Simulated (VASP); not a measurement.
# Co (Fm-3m) in VASP: a series of runs, part 2 of 2

VASP 6.6.1. Earlier steps stand in the parts before.

### Step 3. Single point, PBEsol, collinear spin, ferromagnetic start

This run uses another cell than the first one, of 10.43 Å³/atom, 0.983 times its volume.

Contents of INCAR:

```
SYSTEM = Co
PREC = Accurate
ENCUT = 520
EDIFF = 1E-7
ISMEAR = 0
SIGMA = 0.1
LREAL = .FALSE.
LASPH = .TRUE.
NELM = 150
ALGO = Fast
ISIF = 2
LWAVE = .FALSE.
LCHARG = .TRUE.
ISPIN = 2
MAGMOM = 1.93
LORBIT = 11
LMAXMIX = 4
GGA = PS
LELF = .TRUE.
LVHAR = .TRUE.
NBANDS = 14
```

Contents of KPOINTS:

```
regular mesh
0
G
  20 20 20
  0 0 0
```

Contents of POSCAR:

```
Co
1.0
    0.0000000000      1.7339135485      1.7339135485
    1.7339135485      0.0000000000      1.7339135485
    1.7339135485      1.7339135485      0.0000000000
Co
1
Direct
    0.0000000000      0.0000000000      0.0000000000
```

Potentials or basis: VASP PAW PBE potentials, release 64 (Co).

Started as:

```bash
> cat potpaw_PBE.64/Co/POTCAR > POTCAR
> mpirun -np 1 vasp_std > vasp.out
```

OUTCAR:

```text
SYSTEM = Co
   PREC = Accurate
   ENCUT = 520
   EDIFF = 1E-7
   ISMEAR = 0
   LREAL = .FALSE.
   LASPH = .TRUE.
   NELM = 150
   ISIF = 2
   ISPIN = 2
   LORBIT = 11
   GGA = PS

 ion  position               nearest neighbor table
   1  0.000  0.000  0.000-

  LATTYP: Found a face centered cubic cell.
 ALAT       =     3.4678270970

  Lattice vectors:

 A1 = (   0.0000000000,   1.7339135485,   1.7339135485)
 A2 = (   1.7339135485,   0.0000000000,   1.7339135485)
 A3 = (   1.7339135485,   1.7339135485,   0.0000000000)

Analysis of symmetry for initial positions (statically):
=====================================================================
 Subroutine PRICEL returns:
 Original cell was already a primitive cell.

 Routine SETGRP: Setting up the symmetry group for a
 face centered cubic supercell.

 Subroutine GETGRP returns: Found 48 space group operations
 (whereof 48 operations were pure point group operations)
 out of a pool of 48 trial point group operations.

The static configuration has the point symmetry O_h .

Analysis of symmetry for dynamics (positions and initial velocities):
=====================================================================
 Subroutine PRICEL returns:
 Original cell was already a primitive cell.

 Routine SETGRP: Setting up the symmetry group for a
 face centered cubic supercell.

 Subroutine GETGRP returns: Found 48 space group operations
 (whereof 48 operations were pure point group operations)
 out of a pool of 48 trial point group operations.

The dynamic configuration has the point symmetry O_h .

Analysis of structural, dynamic, and magnetic symmetry:
=====================================================================
 Subroutine PRICEL returns:
 Original cell was already a primitive cell.

 Routine SETGRP: Setting up the symmetry group for a
 face centered cubic supercell.

 Subroutine GETGRP returns: Found 48 space group operations
 (whereof 48 operations were pure point group operations)
 out of a pool of 48 trial point group operations.

The overall configuration has the point symmetry O_h .

 Subroutine INISYM returns: Found 48 space group operations
 (whereof 48 operations are pure point group operations),
 and found     1 'primitive' translations

----------------------------------------------------------------------------------------

                                     Primitive cell

  volume of cell :      10.4259

  direct lattice vectors                    reciprocal lattice vectors
     0.000000000  1.733913548  1.733913548    -0.288365011  0.288365011  0.288365011
     1.733913548  0.000000000  1.733913548     0.288365011 -0.288365011  0.288365011
     1.733913548  1.733913548  0.000000000     0.288365011  0.288365011 -0.288365011

  length of vectors
     2.452124056  2.452124056  2.452124056     0.499462851  0.499462851  0.499462851

  position of ions in fractional coordinates (direct lattice)
     0.000000000  0.000000000  0.000000000

  ion indices of the primitive-cell ions
   primitive index   ion index
                 1           1

----------------------------------------------------------------------------------------

 KPOINTS: regular mesh

Automatic generation of k-mesh.
 Grid dimensions read from file:
 generate k-points for:   20   20   20

 Generating k-lattice:

  Cartesian coordinates                     Fractional coordinates (reciprocal lattice)
    -0.014418251  0.014418251  0.014418251     0.050000000  0.000000000  0.000000000
     0.014418251 -0.014418251  0.014418251     0.000000000  0.050000000  0.000000000
[... 74 lines left out ...]
   EFERMI_NEDOS =   21; number of points for ismear=-14 and -15
   IALGO  =     68    algorithm
   IMIX   =      4    mixing-type and parameters
     AMIX     =   0.40;   BMIX     =  1.00
     AMIX_MAG =   1.60;   BMIX_MAG =  1.00
  volume/ion in A,a.u.               =      10.43        70.36
  Fermi-wavevector in a.u.,A,eV,Ry     =   1.558780  2.945668 33.059380  2.429796
  Thomas-Fermi vector in A             =   2.662235
   LORBIT       =     11    0 simple, 1 ext, 2 COOP (PROOUT), +10 PAW based schemes
   GGA     = PS    functional components
   LHFCALC =     F    Hartree Fock is set to
   AEXX    =    0.0000 exact exchange contribution
   IVDW    =     0    specifies the selected vdW correction
   LEPSILON=     F    determine dielectric tensor
   LRPA    =     F    only Hartree local field effects (RPA)
 spin polarized calculation
 RMM-DIIS sequential band-by-band and
 Gauss-broadening in eV      SIGMA  =   0.10
  energy-cutoff  :      520.00
  volume of cell :       10.43
 maximum number of plane-waves:       295
   NGX =  9   NGY =  9   NGZ =  9

 number of electron       8.9999991 magnetization       1.6150028

 Free energy of the ion-electron system (eV)
  ---------------------------------------------------
  ext. energy  EPLUGINS =         0.00000000
  ---------------------------------------------------
  free energy    TOTEN  =        -7.71859421 eV

  energy without entropy =       -7.71283522  energy(sigma->0) =       -7.71571472

 E-fermi :  10.7276     XC(G=0): -13.8167

 val. band max:       10.7261895887   @ k =   0.3000   0.2000   0.0500
 cond. band min:      10.7294420593   @ k =  -0.4500   0.3000   0.1000
 fundamental gap:      0.0032524706
 Fermi energy:        10.7276034727

 spin component 1

 k-point     1 :       0.0000    0.0000    0.0000
  band No.  band energies     occupation
      1       1.4234      1.00000
      2       7.9737      1.00000
      3       7.9737      1.00000
      4       7.9737      1.00000
      5       9.1282      1.00000
      6       9.1282      1.00000
      7      34.0491      0.00000
      8      38.7114      0.00000
      9      38.7114      0.00000
     10      38.7114      0.00000
     11      42.0915      0.00000
     12      42.0915      0.00000
     13      42.0915      0.00000
     14      44.5349      0.00000
[... 379 lines left out ...]
      3       8.0042      1.00000
      4       8.3645      1.00000
      5       9.6657      1.00000
      6      10.0901      1.00000
      7      20.5974      0.00000
      8      32.5097      0.00000
      9      35.3074      0.00000
     10      37.6355      0.00000
     11      39.2050      0.00000
     12      41.0379      0.00000
     13      45.5839      0.00000
     14      52.1753      0.00000

 [... further k-points ...]

 spin component 2

 k-point     1 :       0.0000    0.0000    0.0000
  band No.  band energies     occupation
      1       1.5152      1.00000
      2       9.5320      1.00000
      3       9.5320      1.00000
      4       9.5320      1.00000
      5      11.0268      0.00001
      6      11.0268      0.00001
      7      33.8665      0.00000
      8      38.8901      0.00000
      9      38.8901      0.00000
     10      38.8901      0.00000
     11      42.4832      0.00000
     12      42.4832      0.00000
     13      42.4832      0.00000
     14      44.3166      0.00000
[... 379 lines left out ...]
      3       9.5853      1.00000
      4       9.6594      1.00000
      5      11.4873      0.00000
      6      11.8585      0.00000
      7      21.3075      0.00000
      8      32.5096      0.00000
      9      35.5759      0.00000
     10      38.0193      0.00000
     11      39.5557      0.00000
     12      41.3229      0.00000
     13      45.9191      0.00000
     14      52.7307      0.00000

 [... further k-points ...]

------------------------ aborting loop because EDIFF is reached ----------------------------------------

  FORCE on cell =-STRESS in cart. coord.  units (eV):
  Direction    XX          YY          ZZ          XY          YZ          ZX
  --------------------------------------------------------------------------------------
  -------------------------------------------------------------------------------------
  Total       -0.0561878     -0.0561878     -0.0561878      0.0000000      0.0000000     -0.0000000
  in kB       -8.6345678     -8.6345678     -8.6345678      0.0000000      0.0000000     -0.0000000
  external PRESSURE =      -8.6345678 kB  Pullay stress =       0.0000000 kB

 VOLUME and BASIS-vectors are now :
 -----------------------------------------------------------------------------
  energy-cutoff  :      520.00
  volume of cell :       10.43
      direct lattice vectors                 reciprocal lattice vectors
     0.000000000  1.733913548  1.733913548    -0.288365011  0.288365011  0.288365011
     1.733913548  0.000000000  1.733913548     0.288365011 -0.288365011  0.288365011
     1.733913548  1.733913548  0.000000000     0.288365011  0.288365011 -0.288365011

 POSITION                                       TOTAL-FORCE (eV/Angst)
 -----------------------------------------------------------------------------------
      0.00000      0.00000      0.00000        -0.000000      0.000000      0.000000
 -----------------------------------------------------------------------------------
    total drift:                                0.000000     -0.000000     -0.000000

  FREE ENERGIE OF THE ION-ELECTRON SYSTEM (eV)
  ---------------------------------------------------
  free  energy   TOTEN  =        -7.7185942112 eV

  energy  without entropy=       -7.7128352218  energy(sigma->0) =       -7.71571472

 total charge

# of ion       s       p       d       tot
------------------------------------------
    1        0.508   0.563   7.280   8.351

 magnetization (x)

# of ion       s       p       d       tot
------------------------------------------
    1       -0.013  -0.046   1.679   1.620
```

It took 37 s on 1 thread of Intel Xeon 6975P-C (Granite Rapids), shared host; peak memory 0.17 GiB.

Results:

```
Free energy                                           : -7.7186 eV
Pressure                                              : -0.9 GPa
Net moment                                            : 1.62 μB per cell
Site moments                                          : Co +1.62 μB
Valence electrons inside the program's atomic spheres : Co 8.35
```

Levels at points of the mesh, in eV from the Fermi level:
Spin up:
| k point | band 3 | band 4 | band 5 | band 6 | band 7 | band 8 |
| --- | --- | --- | --- | --- | --- | --- |
| (0.00, 0.00, 0.00) | -2.75 | -2.75 | -1.60 | -1.60 | 23.32 | 27.98 |
| (0.50, 0.00, 0.00) | -2.88 | -0.66 | -0.66 | -0.37 | 6.48 | 21.87 |
| (0.50, 0.50, 0.00) | -0.76 | -0.39 | -0.39 | 2.54 | 9.99 | 15.25 |
Spin down:
```
           k point  band 2  band 3  band 4  band 5  band 6  band 7
(0.00, 0.00, 0.00)   -1.20   -1.20   -1.20    0.30    0.30   23.14
(0.50, 0.00, 0.00)   -1.24   -1.24   -0.32    1.20    1.20    7.51
(0.50, 0.50, 0.00)   -3.58    1.23    1.41    1.41    2.63   10.92
```

Caveat: the PAW data sets were made with another functional, which shifts forces and pressure a little.

### Step 4. Single point, PBEsol, collinear spin, ferromagnetic start

Contents of INCAR:

```
SYSTEM = Co
ALGO = Normal
EDIFF = 1E-6
ENCUT = 600
GGA = PS
GGA_COMPAT = .False.
ISIF = 2
ISMEAR = 0
ISPIN = 2
LASPH = .True.
LCHARG = .False.
LMAXMIX = 4
LORBIT = 11
LREAL = .False.
LWAVE = .False.
MAGMOM = 3
NBANDS = 14
NELM = 200
PREC = Accurate
SIGMA = 0.1
```

Contents of KPOINTS:

```
k-points
0
Gamma
  8 8 8
  0 0 0
```

Contents of POSCAR:

```
Co
1.0
    0.0000000000      1.7436948335      1.7436948335
    1.7436948335      0.0000000000      1.7436948335
    1.7436948335      1.7436948335      0.0000000000
Co
1
Direct
    0.0000000000      0.0000000000      0.0000000000
```

Potentials or basis: VASP PAW PBE potentials, release 64 (Co).

Started as:

```bash
> cat potpaw_PBE.64/Co/POTCAR > POTCAR
> mpirun -np 1 vasp_std > vasp.out
```

OUTCAR:

```text
SYSTEM = Co
   EDIFF = 1E-6
   ENCUT = 600
   GGA = PS
   ISIF = 2
   ISMEAR = 0
   ISPIN = 2
   LASPH = .True.
   LORBIT = 11
   LREAL = .False.
   NELM = 200
   PREC = Accurate

 ion  position               nearest neighbor table
   1  0.000  0.000  0.000-

  LATTYP: Found a face centered cubic cell.
 ALAT       =     3.4873896670

  Lattice vectors:

 A1 = (   0.0000000000,   1.7436948335,   1.7436948335)
 A2 = (   1.7436948335,   0.0000000000,   1.7436948335)
 A3 = (   1.7436948335,   1.7436948335,   0.0000000000)

Analysis of symmetry for initial positions (statically):
[... 5 lines left out ...]
 face centered cubic supercell.

 Subroutine GETGRP returns: Found 48 space group operations
 (whereof 48 operations were pure point group operations)
 out of a pool of 48 trial point group operations.

The static configuration has the point symmetry O_h .

Analysis of symmetry for dynamics (positions and initial velocities):
[... 5 lines left out ...]
 face centered cubic supercell.

[... 580 lines left out ...]

 [... further k-points ...]

 spin component 2

 k-point     1 :       0.0000    0.0000    0.0000
  band No.  band energies     occupation
      1       1.3830      1.00000
      2       9.3333      1.00000
      3       9.3333      1.00000
      4       9.3333      1.00000
      5      10.8132      0.00000
      6      10.8132      0.00000
      7      33.4901      0.00000
      8      38.3922      0.00000
      9      38.3922      0.00000
     10      38.3922      0.00000
     11      41.8897      0.00000
     12      41.8897      0.00000
     13      41.8897      0.00000
     14      43.7732      0.00000
[... 379 lines left out ...]
      3       8.9526      1.00000
      4      10.0827      1.00000
      5      11.5669      0.00000
      6      14.9067      0.00000
      7      18.0406      0.00000
      8      27.1416      0.00000
      9      28.4175      0.00000
     10      36.5561      0.00000
     11      40.9552      0.00000
     12      47.8250      0.00000
     13      49.9415      0.00000
     14      50.9976      0.00000

 [... further k-points ...]
[... 5 lines left out ...]
  --------------------------------------------------------------------------------------
  -------------------------------------------------------------------------------------
  Total       -0.2449128     -0.2449128     -0.2449128      0.0000000      0.0000000      0.0000000
  in kB      -37.0067176    -37.0067176    -37.0067176      0.0000000      0.0000000      0.0000000
  external PRESSURE =     -37.0067176 kB  Pullay stress =       0.0000000 kB

 VOLUME and BASIS-vectors are now :
 -----------------------------------------------------------------------------
  energy-cutoff  :      600.00
  volume of cell :       10.60
      direct lattice vectors                 reciprocal lattice vectors
     0.000000000  1.743694833  1.743694833    -0.286747423  0.286747423  0.286747423
     1.743694833  0.000000000  1.743694833     0.286747423 -0.286747423  0.286747423
     1.743694833  1.743694833  0.000000000     0.286747423  0.286747423 -0.286747423

 POSITION                                       TOTAL-FORCE (eV/Angst)
 -----------------------------------------------------------------------------------
      0.00000      0.00000      0.00000         0.000000      0.000000      0.000000
 -----------------------------------------------------------------------------------
    total drift:                                0.000000      0.000000      0.000000

  FREE ENERGIE OF THE ION-ELECTRON SYSTEM (eV)
  ---------------------------------------------------
  free  energy   TOTEN  =        -7.7175302438 eV

  energy  without entropy=       -7.7098181628  energy(sigma->0) =       -7.71367420

 total charge

# of ion       s       p       d       tot
------------------------------------------
    1        0.502   0.552   7.259   8.314

 magnetization (x)

# of ion       s       p       d       tot
------------------------------------------
    1       -0.009  -0.039   1.751   1.703
```

Wall time 19 s (1 thread of Intel Xeon 8259CL, shared host); peak memory 0.14 GiB.

Results:

```yaml
Free_energy: -7.7175 eV
Pressure: -3.7 GPa
Net_moment: 1.70 μB per cell
Site_moments: Co +1.70 μB
Valence_electrons_inside_the_program's_atomic_spheres: Co 8.31
```

Levels at points of the mesh, in eV from the Fermi level:
Spin up:
| k point | band 3 | band 4 | band 5 | band 6 | band 7 | band 8 |
| --- | --- | --- | --- | --- | --- | --- |
| (0.00, 0.00, 0.00) | -2.74 | -2.74 | -1.65 | -1.65 | 23.19 | 27.71 |
| (0.50, 0.00, 0.00) | -2.88 | -0.72 | -0.72 | -0.35 | 6.31 | 21.75 |
| (0.50, 0.50, 0.00) | -0.83 | -0.45 | -0.45 | 2.51 | 9.79 | 15.07 |
Spin down:
```csv
k point,band 1,band 2,band 3,band 4,band 5,band 6,band 7,band 8
"(0.00, 0.00, 0.00)",-9.08,-1.13,-1.13,-1.13,0.35,0.35,23.03,27.93
"(0.50, 0.00, 0.00)",-4.36,-1.15,-1.15,-0.28,1.22,1.22,7.39,21.59
"(0.50, 0.50, 0.00)",-4.20,-3.45,1.26,1.42,1.42,2.63,10.78,15.32
```

Caveat: the k points lie up to 0.39 Å⁻¹ apart; the PAW data sets were made with another functional, which shifts forces and pressure a little.

### Step 5. Summary

| task | cell | k mesh | cutoff (eV) | gap on the mesh (eV) | pressure (GPa) | moment (μB) |
| --- | --- | --- | --- | --- | --- | --- |
| relaxation of cell and atoms | relaxed from a = 2.466 Å, angles 60.0°, 1 atom | 20 × 20 × 20 | 600 | none | 0.0 | 1.61 |
| single point | a = 2.452 Å, angles 60.0°, 1 atom | 20 × 20 × 20 | 520 | none | -0.9 | 1.62 |
| single point | a = 2.466 Å, angles 60.0°, 1 atom | 8 × 8 × 8 | 600 | none | -3.7 | 1.70 |

Alike in all rows: level PBEsol; potentials or basis VASP PAW PBE potentials, release 64 (Co); spin collinear, ferromagnetic start; smearing gaussian 0.1 eV.

Caveats: some runs use coarse meshes; the PAW data sets were made with another functional, which shifts forces and pressure a little.

Absolute energies hang on the potentials; compare differences alone.
